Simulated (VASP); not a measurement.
# FeCo3 (P-6m2) in VASP: single point with PBE

Aim: the single point of FeCo3 with PBE.

Program: VASP 6.6.1. These are calculated values, not measurements. Logs are shortened: lines on timing, memory, paths and dates and some standing lists are left out, and cuts for length are marked.

## (1) The cell of the first run

The structure is hexagonal, space group P-6m2 (No. 187). The conventional cell has a = 2.491 Å, b = 2.491 Å, c = 8.232 Å, α = 90.00°, β = 90.00°, γ = 120.00°. Fe (site symmetry -6m2) has 6 Fe at 2.49 Å and 6 Co at 2.55 Å within 3.3 Å. Within 3.3 Å of Co (site symmetry -6m2) lie 12 Co at 2.48 to 2.49 Å. Co (site symmetry 3m) has 9 Co at 2.48 to 2.49 Å and 3 Fe at 2.55 Å within 3.3 Å.

## (2) Single point, PBE, collinear spin, ferrimagnetic start

Input file INCAR:

```
SYSTEM = FeCo3
  PREC = Accurate
  ENCUT = 520
  EDIFF = 1E-6
  ISMEAR = 0
  SIGMA = 0.1
  LREAL = .False.
  LASPH = .True.
  NELM = 150
  ALGO = Normal
  ISIF = 2
  LWAVE = .False.
  LCHARG = .False.
  ISPIN = 2
  MAGMOM = 4 3 3 -3
  LORBIT = 11
  LMAXMIX = 4
  GGA = PE
  NBANDS = 30
```

Input file KPOINTS:

```
regular mesh
0
Gamma
  6 6 2
  0 0 0
```

Input file POSCAR:

```
FeCo3
1.0
    2.4913133844      0.0000000000      0.0000000000
   -1.2456566922      2.1575406797      0.0000000000
    0.0000000000      0.0000000000      8.2317023455
Fe Co
1 3
Direct
    0.3333333333      0.6666666667      0.4999999471
    0.3333333333      0.6666666667      0.0000000876
    0.6666666667      0.3333333333      0.2448305203
    0.6666666667      0.3333333333      0.7551694450
```

Potentials or basis: VASP PAW PBE potentials, release 64 (Fe, Co).

Command:

```
> cat potpaw_PBE.64/Fe/POTCAR potpaw_PBE.64/Co/POTCAR > POTCAR
> mpirun -np 1 vasp_std > vasp.out
```

OUTCAR:

```text
SYSTEM = FeCo3
   PREC = Accurate
   ENCUT = 520
   EDIFF = 1E-6
   ISMEAR = 0
   LREAL = .False.
   LASPH = .True.
   NELM = 150
   ISIF = 2
   ISPIN = 2
   LORBIT = 11
   GGA = PE

 ion  position               nearest neighbor table
   1  0.333  0.667  0.500-   3 2.55   3 2.55   3 2.55   4 2.55   4 2.55   4 2.55
   2  0.333  0.667  0.000-   3 2.48   3 2.48   3 2.48   4 2.48   4 2.48   4 2.48
   3  0.667  0.333  0.245-   2 2.48   2 2.48   2 2.48   1 2.55   1 2.55   1 2.55
   4  0.667  0.333  0.755-   2 2.48   2 2.48   2 2.48   1 2.55   1 2.55   1 2.55

  LATTYP: Found a hexagonal cell.
 ALAT       =     2.4913133844
 C/A-ratio  =     3.3041617313

  Lattice vectors:

 A1 = (   2.4913133844,   0.0000000000,   0.0000000000)
 A2 = (  -1.2456566922,   2.1575406797,   0.0000000000)
 A3 = (   0.0000000000,   0.0000000000,   8.2317023455)

Analysis of symmetry for initial positions (statically):
=====================================================================
 Subroutine PRICEL returns:
 Original cell was already a primitive cell.

 Routine SETGRP: Setting up the symmetry group for a
 hexagonal supercell.

 Subroutine GETGRP returns: Found 12 space group operations
 (whereof 12 operations were pure point group operations)
 out of a pool of 24 trial point group operations.

The static configuration has the point symmetry D_3h.

Analysis of symmetry for dynamics (positions and initial velocities):
=====================================================================
 Subroutine PRICEL returns:
 Original cell was already a primitive cell.

 Routine SETGRP: Setting up the symmetry group for a
 hexagonal supercell.

 Subroutine GETGRP returns: Found 12 space group operations
 (whereof 12 operations were pure point group operations)
 out of a pool of 24 trial point group operations.

The dynamic configuration has the point symmetry D_3h.

Analysis of structural, dynamic, and magnetic symmetry:
=====================================================================
 Subroutine PRICEL returns:
 Original cell was already a primitive cell.

 Routine SETGRP: Setting up the symmetry group for a
 hexagonal supercell.

 Subroutine GETGRP returns: Found  6 space group operations
 (whereof  6 operations were pure point group operations)
 out of a pool of 24 trial point group operations.

The overall configuration has the point symmetry C_3v.

 Subroutine INISYM returns: Found  6 space group operations
 (whereof  6 operations are pure point group operations),
 and found     1 'primitive' translations

----------------------------------------------------------------------------------------

                                     Primitive cell

  volume of cell :      44.2463

  direct lattice vectors                    reciprocal lattice vectors
     2.491313384  0.000000000  0.000000000     0.401394705  0.231745341  0.000000000
    -1.245656692  2.157540680  0.000000000     0.000000000  0.463490682  0.000000000
     0.000000000  0.000000000  8.231702346     0.000000000  0.000000000  0.121481555

  length of vectors
     2.491313384  2.491313384  8.231702346     0.463490682  0.463490682  0.121481555

  position of ions in fractional coordinates (direct lattice)
     0.333333333  0.666666667  0.499999947
     0.333333333  0.666666667  0.000000088
     0.666666667  0.333333333  0.244830520
     0.666666667  0.333333333  0.755169445

  ion indices of the primitive-cell ions
   primitive index   ion index
                 1           1
                 2           2
                 3           3
                 4           4

----------------------------------------------------------------------------------------

 KPOINTS: regular mesh

Automatic generation of k-mesh.
 Grid dimensions read from file:
 generate k-points for:    6    6    2

 Generating k-lattice:

  Cartesian coordinates                     Fractional coordinates (reciprocal lattice)
     0.066899117  0.038624223  0.000000000     0.166666667 -0.000000000  0.000000000
     0.000000000  0.077248447  0.000000000     0.000000000  0.166666667  0.000000000
     0.000000000  0.000000000  0.060740777     0.000000000  0.000000000  0.500000000

  Length of vectors
     0.077248447  0.077248447  0.060740777

  Shift w.r.t. Gamma in fractional coordinates (k-lattice)
     0.000000000  0.000000000  0.000000000

 Subroutine IBZKPT returns following result:
 ===========================================

 Found     14 irreducible k-points:

 Following reciprocal coordinates:
            Coordinates               Weight
  0.000000  0.000000  0.000000      1.000000
  0.166667  0.000000  0.000000      6.000000
  0.333333  0.000000  0.000000      6.000000
  0.500000  0.000000  0.000000      3.000000
  0.166667  0.166667  0.000000      6.000000
  0.333333  0.166667  0.000000     12.000000
  0.333333  0.333333  0.000000      2.000000
  0.000000  0.000000  0.500000      1.000000
  0.166667  0.000000  0.500000      6.000000
  0.333333  0.000000  0.500000      6.000000
  0.500000  0.000000  0.500000      3.000000
  0.166667  0.166667  0.500000      6.000000
  0.333333  0.166667  0.500000     12.000000
  0.333333  0.333333  0.500000      2.000000
   k-points           NKPTS =     14   k-points in BZ     NKDIM =     14   number of bands    NBANDS=     30
   number of dos      NEDOS =    301   number of ions     NIONS =      4
   total plane-waves  NPLWV =  25600
   dimension x,y,z NGX =    20 NGY =   20 NGZ =   64
   dimension x,y,z NGXF=    40 NGYF=   40 NGZF=  128
   ions per type =               1   3
   NGX,Y,Z   is equivalent  to a cutoff of  13.35, 13.35, 12.93 a.u.
   NGXF,Y,Z  is equivalent  to a cutoff of  26.69, 26.69, 25.85 a.u.
 SYSTEM =  FeCo3
   PREC   = accura    normal or accurate (medium, high low for compatibility)
   ISTART =      0    job   : 0-new  1-cont  2-samecut
   ICHARG =      2    charge: 1-file 2-atom 10-const
   ISPIN  =      2    spin polarized calculation?
   LNONCOLLINEAR =      F non collinear calculations
   LSORBIT =      F    spin-orbit coupling
   LASPH  =      T    aspherical Exc in radial PAW
   ENCUT  =  520.0 eV  38.22 Ry    6.18 a.u.   4.63  4.63 15.31*2*pi/ulx,y,z
   NELM   =    150;   NELMIN=  2; NELMDL= -5     # of ELM steps
   EDIFF  = 0.1E-05   stopping-criterion for ELM
   LREAL  =      F    real-space projection
   EDIFFG = 0.1E-04   stopping-criterion for IOM
   NSW    =      0    number of steps for IOM
   IBRION =     -1    ionic relax: 0-MD 1-quasi-New 2-CG
   NFREE  =      0    steps in history (QN), initial steepest desc. (CG)
   ISIF   =      2    stress and relaxation
   ISYM   =      2    0-nonsym 1-usesym 2-fastsym
   POTIM  = 0.5000    time-step for ionic-motion
   TEBEG  =    0.0;   TEEND  =   0.0 temperature during run
   PSTRESS=    0.0 pullay stress
   NELECT =      35.0000    total number of electrons
   NUPDOWN=      -1.0000    fix difference up-down
   EMIN   =  10.00;   EMAX   =-10.00  energy-range for DOS
   EFERMI =   0.00;   METHOD = LEGACY
   ISMEAR =     0;   SIGMA  =   0.10  broadening in eV -4-tet -1-fermi 0-gaus
   EFERMI_NEDOS =   21; number of points for ismear=-14 and -15
   IALGO  =     38    algorithm
   IMIX   =      4    mixing-type and parameters
     AMIX     =   0.40;   BMIX     =  1.00
     AMIX_MAG =   1.60;   BMIX_MAG =  1.00
  volume/ion in A,a.u.               =      11.06        74.65
  Fermi-wavevector in a.u.,A,eV,Ry     =   1.514044  2.861128 31.189034  2.292329
  Thomas-Fermi vector in A             =   2.623754
   LORBIT       =     11    0 simple, 1 ext, 2 COOP (PROOUT), +10 PAW based schemes
   GGA     = PE    functional components
   LHFCALC =     F    Hartree Fock is set to
   AEXX    =    0.0000 exact exchange contribution
   IVDW    =     0    specifies the selected vdW correction
   LEPSILON=     F    determine dielectric tensor
   LRPA    =     F    only Hartree local field effects (RPA)
 spin polarized calculation
 Gauss-broadening in eV      SIGMA  =   0.10
  energy-cutoff  :      520.00
  volume of cell :       44.25
 maximum number of plane-waves:      1218
 NGX is ok and might be reduce to    20
   NGX =  9   NGY =  9   NGZ = 31

 number of electron      34.9999995 magnetization       4.5256373

 Free energy of the ion-electron system (eV)
  ---------------------------------------------------
  ext. energy  EPLUGINS =         0.00000000
  ---------------------------------------------------
  free energy    TOTEN  =       -28.89509642 eV

  energy without entropy =      -28.86504364  energy(sigma->0) =      -28.88007003

 E-fermi :   9.0565     XC(G=0): -13.2879

 val. band max:        9.0388873990   @ k =   0.5000   0.0000   0.0000
 cond. band min:       9.0624307263   @ k =   0.1667   0.1667   0.0000
 fundamental gap:      0.0235433273
 Fermi energy:         9.0564505302

 spin component 1

 k-point     1 :       0.0000    0.0000    0.0000
  band No.  band energies     occupation
      1       0.2487      1.00000
      2       2.4242      1.00000
      3       2.4334      1.00000
      4       4.0821      1.00000
      5       6.1606      1.00000
      6       6.2734      1.00000
[... 415 lines left out ...]
      6       5.5233      1.00000
[... 21 lines left out ...]
     28      19.1011      0.00000
     29      19.7683      0.00000
 Fermi energy:         9.0564505302

 spin component 2

 k-point     1 :       0.0000    0.0000    0.0000
  band No.  band energies     occupation
      1       0.2889      1.00000
      2       2.4409      1.00000
      3       2.6267      1.00000
      4       4.7513      1.00000
      5       6.9600      1.00000
      6       7.0486      1.00000
[... 415 lines left out ...]
      6       6.3002      1.00000
[... 21 lines left out ...]
     28      19.5401      0.00000
     29      20.2726      0.00000
 [bands above 29 left out]

------------------------ aborting loop because EDIFF is reached ----------------------------------------

  FORCE on cell =-STRESS in cart. coord.  units (eV):
  Direction    XX          YY          ZZ          XY          YZ          ZX
  --------------------------------------------------------------------------------------
  -------------------------------------------------------------------------------------
  Total       -1.2239354     -1.2239354     -1.1060000      0.0000000      0.0000000      0.0000000
  in kB      -44.3192174    -44.3192174    -40.0487241      0.0000000      0.0000000      0.0000000
  external PRESSURE =     -42.8957196 kB  Pullay stress =       0.0000000 kB

 VOLUME and BASIS-vectors are now :
 -----------------------------------------------------------------------------
  energy-cutoff  :      520.00
  volume of cell :       44.25
      direct lattice vectors                 reciprocal lattice vectors
     2.491313384  0.000000000  0.000000000     0.401394705  0.231745341  0.000000000
    -1.245656692  2.157540680  0.000000000     0.000000000  0.463490682  0.000000000
     0.000000000  0.000000000  8.231702346     0.000000000  0.000000000  0.121481555

 POSITION                                       TOTAL-FORCE (eV/Angst)
 -----------------------------------------------------------------------------------
     -0.00000      1.43836      4.11585         0.000000     -0.000000      0.310717
     -0.00000      1.43836      0.00000         0.000000     -0.000000      0.165048
      1.24566      0.71918      2.01537        -0.000000      0.000000     -0.112661
      1.24566      0.71918      6.21633         0.000000     -0.000000     -0.363104
 -----------------------------------------------------------------------------------
    total drift:                                0.000000     -0.000000      0.000054

  FREE ENERGIE OF THE ION-ELECTRON SYSTEM (eV)
  ---------------------------------------------------
  free  energy   TOTEN  =       -28.8950964220 eV

  energy  without entropy=      -28.8650436368  energy(sigma->0) =      -28.88007003

 total charge

# of ion       s       p       d       tot
------------------------------------------
    1        0.486   0.524   6.233   7.243
    2        0.488   0.521   7.264   8.273
    3        0.485   0.512   7.258   8.256
    4        0.482   0.509   7.271   8.262
--------------------------------------------------
tot          1.941   2.066  28.027  32.033

 magnetization (x)

# of ion       s       p       d       tot
------------------------------------------
    1       -0.006  -0.019   2.167   2.141
    2       -0.011  -0.027   1.549   1.512
    3       -0.014  -0.046   1.693   1.634
    4       -0.013  -0.019  -0.668  -0.699
--------------------------------------------------
tot         -0.043  -0.110   4.741   4.588
```

It took 2.2 min on 1 thread of Intel Xeon 6975P-C (Granite Rapids), shared host; peak memory 0.19 GiB.

What came out:

| Quantity | Value |
| --- | --- |
| Free energy | -28.8951 eV |
| Pressure | -4.3 GPa |
| Largest force | 0.363 eV/Å |
| Net moment | 4.53 μB per cell |
| Site moments | Fe +2.14; Co +1.51, +1.63, -0.70 μB |
| Valence electrons inside the program's atomic spheres | Fe 7.24; Co 8.27, 8.26 |

Forces in eV/Å, atoms in the order of the input:
```
Fe   0.000  0.000  0.311
Co   0.000  0.000  0.165
Co   0.000  0.000 -0.113
Co   0.000  0.000 -0.363
```

Stress tensor (GPa, compression positive):
```
-4.43  0.00  0.00
 0.00 -4.43  0.00
 0.00  0.00 -4.00
```

Caveat: the k points lie up to 0.49 Å⁻¹ apart.
